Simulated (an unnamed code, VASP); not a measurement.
One calculation of MgO2, two programs

```xyz
6
Lattice="-2.2153 2.2153 2.7320 2.2153 -2.2153 2.7320 2.2153 2.2153 -2.7320" Properties=species:S:1:pos:R:3 pbc="T T T"
Mg    0.0000    0.0000    1.3660
Mg    0.0000    0.0000    4.0980
O     2.7455    0.5302    0.0000
O     1.6850    0.5302    2.7320
O    -0.5302    1.6850    2.7320
O     0.5302    1.6850    0.0000
```

Alike in both runs: functional PBE; k mesh 8 × 8 × 8; occupations gaussian, width 0.02 eV; no spin polarisation.

The unnamed code relaxed the structure, and its values are those at the end. VASP's run is a single point on that final structure, the one shown.

|  | VASP | unnamed code |
| --- | --- | --- |
| version | VASP 6.6.1 | unnamed code |
| potentials or method | VASP PAW PBE potentials, release 64 (Mg_sv, O), cutoff 750 eV | scalar-relativistic, plane waves, PAW |
| valence electrons in the cell | 44 | 44 |

```tsv
	VASP	unnamed code	unnamed code less VASP
gap on the k mesh at the Fermi level (eV)	2.70	2.72	+0.023
least direct gap on the mesh (eV)	3.57	3.60	+0.029
pressure (GPa)	-0.2	0.0	+0.22
rms of the force components (eV/Å)	0.053	0.000	-0.0529
```

With one functional, cell and mesh, what is left measures potentials, basis and numerics.

How long it took:

- unnamed code: 37 s of wall time on 1 thread of an AMD EPYC 7R43 (Zen 3), started by `dft run input.yaml --threads 1 --pin off --max-ram 2560MiB --backend cpu --events-out ev --progress --plain --runs-dir out`.

Each run was timed once on a shared host, so it is rough. The unnamed code's time covers its whole relaxation, of 6 steps. The unnamed code was a development build.
